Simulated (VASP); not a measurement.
# Te2Mo (P2_1/m) in VASP: single point with PBE+D3(BJ)

Aim: the single point of Te2Mo with PBE+D3(BJ).

Program: VASP 6.6.1. These are calculated values, not measurements. Logs are shortened: lines on timing, memory, paths and dates and some standing lists are left out, and cuts for length are marked.

## (1) The cell of the first run

The structure is monoclinic, space group P2_1/m (No. 11). Conventional cell: a = 6.331 Å, b = 3.469 Å, c = 13.311 Å, α = 90.00°, β = 94.19°, γ = 90.00°. Within 3.8 Å of Te (site symmetry m) lie 3 Mo at 2.70 to 2.71 Å and 9 Te at 3.47 to 3.72 Å. Te (site symmetry m) has 3 Mo at 2.79 to 2.80 Å and 10 Te at 3.45 to 3.67 Å within 3.7 Å. Te (site symmetry m) has 3 Mo at 2.70 Å and 9 Te at 3.47 to 3.71 Å within 3.8 Å. Te (site symmetry m) has 3 Mo at 2.79 to 2.80 Å and 10 Te at 3.45 to 3.72 Å within 3.8 Å. Mo (site symmetry m) has 6 Te at 2.70 to 2.80 Å and 4 Mo at 2.88 to 3.47 Å within 3.6 Å. Within 3.6 Å of Mo (site symmetry m) lie 6 Te at 2.70 to 2.80 Å and 4 Mo at 2.88 to 3.47 Å.

## (2) Single point, PBE+D3(BJ)

Contents of INCAR:

```
SYSTEM = Te2Mo
PREC = Accurate
ENCUT = 520
EDIFF = 1E-6
ISMEAR = 0
SIGMA = 0.1
LREAL = .FALSE.
LASPH = .TRUE.
NELM = 60
ALGO = Fast
ISIF = 2
LWAVE = .FALSE.
LCHARG = .TRUE.
GGA = PE
IVDW = 12
LVHAR = .TRUE.
NBANDS = 64
KPAR = 4
```

Contents of KPOINTS:

```
Automatic mesh
0
G
  6 10 4
  0 0 0
```

Contents of POSCAR:

```
Te2Mo
1.0
    6.3306335788      0.0000000000     -0.0061163561
    0.0000000000      3.4691406121      0.0000000000
   -0.9602456895      0.0000000000     13.2761049853
Te Mo
8 4
Direct
    0.5565399859      0.7500000000      0.3452290016
    0.4434600141      0.2500000000      0.6547709984
    0.5891073198      0.2500000000      0.1066789689
    0.4108926802      0.7500000000      0.8933210311
    0.0968018118      0.7500000000      0.1554774239
    0.9031981882      0.2500000000      0.8445225761
    0.0535211808      0.2500000000      0.3928815062
    0.9464788192      0.7500000000      0.6071184938
    0.3198217621      0.7500000000      0.5064526065
    0.6801782379      0.2500000000      0.4935473935
    0.1821748405      0.2500000000      0.0081336927
    0.8178251595      0.7500000000      0.9918663073
```

Potentials or basis: VASP PAW PBE potentials, release 64 (Te, Mo_sv).

Command:

```sh
$ cat potpaw_PBE.64/Te/POTCAR potpaw_PBE.64/Mo_sv/POTCAR > POTCAR
$ mpirun -np 4 vasp_std > vasp.out
```

OUTCAR:

```text
SYSTEM = Te2Mo
   PREC = Accurate
   ENCUT = 520
   EDIFF = 1E-6
   ISMEAR = 0
   LREAL = .FALSE.
   LASPH = .TRUE.
   NELM = 60
   ISIF = 2
   GGA = PE
   IVDW = 12
 IVDW          = 12

 ion  position               nearest neighbor table
   1  0.557  0.750  0.345-  10 2.70  10 2.70   9 2.71   7 3.61   7 3.61   3 3.64   3 3.64
   2  0.443  0.250  0.655-   9 2.70   9 2.70  10 2.71   8 3.61   8 3.61   4 3.64   4 3.64
   3  0.589  0.250  0.107-  12 2.79  12 2.79  11 2.80   4 3.45   4 3.45   1 3.64   1 3.64   5 3.67
                             5 3.67   5 3.67   5 3.67
   4  0.411  0.750  0.893-  11 2.79  11 2.79  12 2.80   3 3.45   3 3.45   2 3.64   2 3.64   6 3.67
                             6 3.67   6 3.67   6 3.67
   5  0.097  0.750  0.155-  12 2.70  11 2.70  11 2.70   7 3.63   7 3.63   3 3.67   3 3.67   3 3.67
                             3 3.67
   6  0.903  0.250  0.845-  11 2.70  12 2.70  12 2.70   8 3.63   8 3.63   4 3.67   4 3.67   4 3.67
                             4 3.67
   7  0.054  0.250  0.393-   9 2.79   9 2.79  10 2.80   8 3.45   8 3.45   1 3.61   1 3.61   5 3.63
                             5 3.63
   8  0.946  0.750  0.607-  10 2.79  10 2.79   9 2.80   7 3.45   7 3.45   2 3.61   2 3.61   6 3.63
                             6 3.63
   9  0.320  0.750  0.506-   2 2.70   2 2.70   1 2.71   7 2.79   7 2.79   8 2.80  10 2.88  10 2.88

  10  0.680  0.250  0.494-   1 2.70   1 2.70   2 2.71   8 2.79   8 2.79   7 2.80   9 2.88   9 2.88

  11  0.182  0.250  0.008-   6 2.70   5 2.70   5 2.70   4 2.79   4 2.79   3 2.80  12 2.88  12 2.88

  12  0.818  0.750  0.992-   5 2.70   6 2.70   6 2.70   3 2.79   3 2.79   4 2.80  11 2.88  11 2.88

  LATTYP: Found a simple monoclinic cell.
 ALAT       =     6.3306365335
 B/A-ratio  =     0.5479923849
 C/A-ratio  =     2.1025984289
 COS(beta)  =    -0.0731040183

  Lattice vectors:

 A1 = (   6.3306335788,   0.0000000000,  -0.0061163561)
 A2 = (   0.0000000000,   3.4691406121,   0.0000000000)
 A3 = (  -0.9602456895,   0.0000000000,  13.2761049853)

Analysis of symmetry for initial positions (statically):
=====================================================================
 Subroutine PRICEL returns:
 Original cell was already a primitive cell.

 Routine SETGRP: Setting up the symmetry group for a
 simple monoclinic supercell.

 Subroutine GETGRP returns: Found  4 space group operations
 (whereof  2 operations were pure point group operations)
 out of a pool of  4 trial point group operations.

The static configuration has the point symmetry S_2 .
 The point group associated with its full space group is C_2h.

Analysis of symmetry for dynamics (positions and initial velocities):
=====================================================================
 Subroutine PRICEL returns:
 Original cell was already a primitive cell.

[... 146 lines left out ...]
   IMIX   =      4    mixing-type and parameters
     AMIX     =   0.40;   BMIX     =  1.00
     AMIX_MAG =   1.60;   BMIX_MAG =  1.00
  volume/ion in A,a.u.               =      24.30       163.96
  Fermi-wavevector in a.u.,A,eV,Ry     =   1.161046  2.194059 18.341036  1.348028
  Thomas-Fermi vector in A             =   2.297622
   LORBIT       =      0    0 simple, 1 ext, 2 COOP (PROOUT), +10 PAW based schemes
   GGA     = PE    functional components
   LHFCALC =     F    Hartree Fock is set to
   AEXX    =    0.0000 exact exchange contribution
   IVDW    =    12    specifies the selected vdW correction
   LEPSILON=     F    determine dielectric tensor
   LRPA    =     F    only Hartree local field effects (RPA)
 non-spin polarized calculation
 RMM-DIIS sequential band-by-band and
 Gauss-broadening in eV      SIGMA  =   0.10
  energy-cutoff  :      520.00
  volume of cell :      291.55
 maximum number of plane-waves:      7910
   NGX = 23   NGY = 13   NGZ = 49

 number of electron     103.9999995 magnetization

 Free energy of the ion-electron system (eV)
  ---------------------------------------------------
  ext. energy  EPLUGINS =         0.00000000
  ---------------------------------------------------
  free energy    TOTEN  =       -71.60752504 eV

  energy without entropy =      -71.58601667  energy(sigma->0) =      -71.59677085

 E-fermi :   8.8718     XC(G=0): -10.6117

 val. band max:        8.8616424261   @ k =   0.1667   0.2000   0.2500
 cond. band min:       8.8737648975   @ k =   0.0000   0.2000   0.2500
 fundamental gap:      0.0121224715
 Fermi energy:         8.8718341068

 k-point     1 :       0.0000    0.0000    0.0000
  band No.  band energies     occupation
      1     -52.2695      2.00000
      2     -52.2518      2.00000
      3     -52.2082      2.00000
      4     -52.1906      2.00000
      5     -26.5378      2.00000
      6     -26.5214      2.00000
[... 1597 lines left out ...]
     63      11.1371      0.00000
     64      11.1374      0.00000

 [... further k-points ...]

------------------------ aborting loop because EDIFF is reached ----------------------------------------

 Edisp (eV)   -6.61397

 E8    (eV) :    -3.0489

  FORCE on cell =-STRESS in cart. coord.  units (eV):
  Direction    XX          YY          ZZ          XY          YZ          ZX
  --------------------------------------------------------------------------------------
  -------------------------------------------------------------------------------------
  Total       0.11570    -0.03691    -0.02776     0.00000     0.00000     0.00394
  in kB       0.63581    -0.20284    -0.15254     0.00000     0.00000     0.02167
  external pressure =        0.09 kB  Pullay stress =        0.00 kB

 VOLUME and BASIS-vectors are now :
 -----------------------------------------------------------------------------
  energy-cutoff  :      520.00
  volume of cell :      291.55
      direct lattice vectors                 reciprocal lattice vectors
     6.330633579  0.000000000 -0.006116356     0.157973112  0.000000000  0.011426017
     0.000000000  3.469140612  0.000000000     0.000000000  0.288255828  0.000000000
    -0.960245689  0.000000000 13.276104985     0.000072779  0.000000000  0.075328561

 POSITION                                       TOTAL-FORCE (eV/Angst)
 -----------------------------------------------------------------------------------
      3.19175      2.60186      4.57989        -0.004292     -0.000000     -0.009107
      2.17864      0.86729      8.69010         0.004292     -0.000000      0.009107
      3.62698      0.86729      1.41268        -0.004542     -0.000000      0.010647
      1.74340      2.60186     11.85731         0.004542     -0.000000     -0.010647
      0.46352      2.60186      2.06354        -0.003874     -0.000000      0.010137
      4.90687      0.86729     11.20645         0.003874     -0.000000     -0.010137
     -0.03844      0.86729      5.21561        -0.003003      0.000000     -0.010330
      5.40883      2.60186      8.05438         0.003003     -0.000000      0.010330
      1.53836      2.60186      6.72176        -0.015090     -0.000000     -0.001919
      3.83203      0.86729      6.54823         0.015090     -0.000000      0.001919
      1.14547      0.86729      0.10687         0.013422     -0.000000      0.001536
      4.22492      2.60186     13.16312        -0.013422     -0.000000     -0.001536
 -----------------------------------------------------------------------------------
    total drift:                                0.000000     -0.000000     -0.000000

  FREE ENERGIE OF THE ION-ELECTRON SYSTEM (eV)
  ---------------------------------------------------
  free  energy   TOTEN  =       -78.2214966359 eV

  energy  without entropy=      -78.1999882697  energy(sigma->0) =      -78.21074245
```

OSZICAR:

```text
N       E                     dE             d eps       ncg     rms          rms(c)
DAV:   1     0.869758751680E+03    0.86976E+03   -0.53548E+04 12360   0.146E+03
DAV:   2    -0.158290739523E+02   -0.88559E+03   -0.86143E+03 13344   0.349E+02
DAV:   3    -0.719709526473E+02   -0.56142E+02   -0.54539E+02 13048   0.752E+01
DAV:   4    -0.739110081552E+02   -0.19401E+01   -0.19188E+01 13304   0.129E+01
DAV:   5    -0.739731701582E+02   -0.62162E-01   -0.62066E-01 13624   0.239E+00    0.310E+01
RMM:   6    -0.721348521668E+02    0.18383E+01   -0.67754E+00 10768   0.988E+00    0.129E+01
RMM:   7    -0.718449419360E+02    0.28991E+00   -0.30232E+00 11452   0.411E+00    0.603E+00
RMM:   8    -0.716142970943E+02    0.23064E+00   -0.12294E+00 11265   0.411E+00    0.174E+00
RMM:   9    -0.716229235573E+02   -0.86265E-02   -0.23447E-01 13485   0.157E+00    0.105E+00
RMM:  10    -0.716077896215E+02    0.15134E-01   -0.57521E-02 13929   0.667E-01    0.530E-01
RMM:  11    -0.716072501052E+02    0.53952E-03   -0.10481E-02 13111   0.372E-01    0.210E-01
RMM:  12    -0.716076033037E+02   -0.35320E-03   -0.45298E-03 14586   0.201E-01    0.105E-01
RMM:  13    -0.716075060784E+02    0.97225E-04   -0.10047E-03 13250   0.107E-01    0.244E-02
RMM:  14    -0.716075219235E+02   -0.15845E-04   -0.29967E-04 15125   0.473E-02    0.188E-02
RMM:  15    -0.716075246235E+02   -0.27000E-05   -0.50945E-05 14283   0.219E-02    0.175E-02
RMM:  16    -0.716075248151E+02   -0.19161E-06   -0.17550E-05 12601   0.109E-02    0.751E-03
RMM:  17    -0.716075250369E+02   -0.22180E-06   -0.44068E-06  9615   0.521E-03
   1 F= -.78221497E+02 E0= -.78210742E+02  d E =-.215084E-01
```

stdout:

```text
POSCAR found type information on POSCAR TeMo
 POSCAR found :  2 types and      12 ions
 scaLAPACK will be used
 LDA part: xc-table for (Slater+PW92), standard interpolation
 POSCAR, INCAR and KPOINTS ok, starting setup
 FFT: planning ... GRIDC
 FFT: planning ... GRID_SOFT
 FFT: planning ... GRID
 WAVECAR not read
 entering main loop
```

Wall time 16 min (4 MPI ranks of Oxide Virtual Turin-like, shared host); peak memory 1.1 GiB.

What came out:

```yaml
Free_energy: -78.2215 eV
Pressure: 0.0 GPa
Largest_force: 0.015 eV/Å
Band_gap_on_the_k_mesh: zero (bands 52 and 53 overlap by 0.48 eV)
Dispersion_energy_per_atom: -0.551 eV
```

Forces in eV/Å, atoms in the order of the input:
```
Te  -0.004  0.000 -0.009
Te   0.004  0.000  0.009
Te  -0.005  0.000  0.011
Te   0.005  0.000 -0.011
Te  -0.004  0.000  0.010
Te   0.004  0.000 -0.010
Te  -0.003  0.000 -0.010
Te   0.003  0.000  0.010
Mo  -0.015  0.000 -0.002
Mo   0.015  0.000  0.002
Mo   0.013  0.000  0.002
Mo  -0.013  0.000 -0.002
```

Stress tensor (GPa, compression positive):
```
 0.06  0.00  0.00
 0.00 -0.02  0.00
 0.00  0.00 -0.02
```

Caveat: spin-orbit coupling is left out, which moves the levels of the heavy elements.
